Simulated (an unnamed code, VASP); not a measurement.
# One calculation of Cu16HO, two programs

INCAR

```
ALGO = Normal ; EDIFF = 1E-6
ENCUT = 520 ; GGA = PE
GGA_COMPAT = F ; ISIF = 2
ISMEAR = 1 ; IVDW = 12
LASPH = T ; LCHARG = F
LREAL = F ; LWAVE = F
NBANDS = 106 ; NELM = 120
NELMDL = -8 ; PREC = Accurate
SIGMA = 0.1
```

Contents of KPOINTS:

```
k-points
0
Gamma
  2 2 1
```

The input POSCAR:

```
Cu16HO
1.0
    5.1053109602      0.0000000000      0.0000000000
    0.0000000000      5.1053109602      0.0000000000
    0.0000000000      0.0000000000     21.9150000000
Cu O H
16 1 1
Direct
    0.2500000000      0.2500000000      0.1140771200
    0.7500000000      0.2500000000      0.1140771200
    0.2500000000      0.7500000000      0.1140771200
    0.7500000000      0.7500000000      0.1140771200
    0.0000000000      0.0000000000      0.1964407900
    0.5000000000      0.0000000000      0.1964407900
    0.0000000000      0.5000000000      0.1964407900
    0.5000000000      0.5000000000      0.1964407900
    0.2431775500      0.2499476100      0.2780296800
    0.7573702000      0.2499432000      0.2782967400
    0.2476354300      0.7499656700      0.2772723400
    0.7521243100      0.7499625700      0.2771941200
    0.0015692900      0.0068861200      0.3616284200
    0.4998702500      0.0028736200      0.3540636000
    0.0015165900      0.4928532000      0.3616230200
    0.4998391700      0.4970428600      0.3540519000
   -0.0178506500     -0.2501730300      0.4279638200
    0.1402811800      0.7497171600      0.4527126700
```

Input for the unnamed code:

```yaml
crystal:
  lattice:
    - [5.1053109602, 0.0, 0.0]
    - [0.0, 5.1053109602, 0.0]
    - [0.0, 0.0, 21.915]
  atoms:
    - { symbol: Cu, position: [0.25, 0.25, 0.11407712] }
    - { symbol: Cu, position: [0.75, 0.25, 0.11407712] }
    - { symbol: Cu, position: [0.25, 0.75, 0.11407712] }
    - { symbol: Cu, position: [0.75, 0.75, 0.11407712] }
    - { symbol: Cu, position: [0.0, 0.0, 0.19644079] }
    - { symbol: Cu, position: [0.5, 0.0, 0.19644079] }
    - { symbol: Cu, position: [0.0, 0.5, 0.19644079] }
    - { symbol: Cu, position: [0.5, 0.5, 0.19644079] }
    - { symbol: Cu, position: [0.24317755, 0.24994761, 0.27802968] }
    - { symbol: Cu, position: [0.7573702, 0.2499432, 0.27829674] }
    - { symbol: Cu, position: [0.24763543, 0.74996567, 0.27727234] }
    - { symbol: Cu, position: [0.75212431, 0.74996257, 0.27719412] }
    - { symbol: Cu, position: [0.00156929, 0.00688612, 0.36162842] }
    - { symbol: Cu, position: [0.49987025, 0.00287362, 0.3540636] }
    - { symbol: Cu, position: [0.00151659, 0.4928532, 0.36162302] }
    - { symbol: Cu, position: [0.49983917, 0.49704286, 0.3540519] }
    - { symbol: O, position: [-0.01785065, -0.25017303, 0.42796382] }
    - { symbol: H, position: [0.14028118, 0.74971716, 0.45271267] }
hamiltonian:
  xc: pbe
  dispersion: d3bj
kpoints:
  mp_grid: { grid: [2, 2, 1] }
scf:
  occupations: { method: methfessel_paxton, width: 0.1 }
  max_iter: 140
  lower_state_search: "off"
output:
  forces: true
```

Alike in both runs: task single point; functional PBE; dispersion D3(BJ); k mesh 2 × 2 × 1; occupations methfessel-paxton of order 1, width 0.1 eV; no spin polarisation.

```csv
,VASP,unnamed code
version,VASP 6.6.1,unnamed code
potentials or method,"VASP PAW PBE potentials, release 64 (Cu, O, H)","scalar-relativistic, plane waves, PAW"
plane-wave cutoff (eV),520,420
valence electrons in the cell,183,311
```

```csv
,VASP,unnamed code,unnamed code less VASP
rms of the force components (eV/Å),0.120,0.120,-0.0003
```

Atom by atom the forces differ by 0.022 eV/Å (rms over components). VASP's potentials hold 183 valence electrons a cell and the unnamed code's 311, so a difference there can come from the potentials and not from the codes.

The k mesh is coarse, so the values compare programs but aren't converged.

Time and hardware:

|  | unnamed code | VASP |
| --- | --- | --- |
| wall time | 9.6 s | not given |
| run on | 2 threads | 1 core |
| processor | AMD EPYC 7R13 (Zen 3) | virtual AMD Turin |
| GPUs | 1 NVIDIA H100 GPU | none |
| launch command | not recorded | `mpirun -np 1 vasp_std > vasp.out` |

Each time is that of a single run on a shared host, so it is rough. A run may also have computed things that aren't shown. The unnamed code was a development build. These times show the scale of the cost.
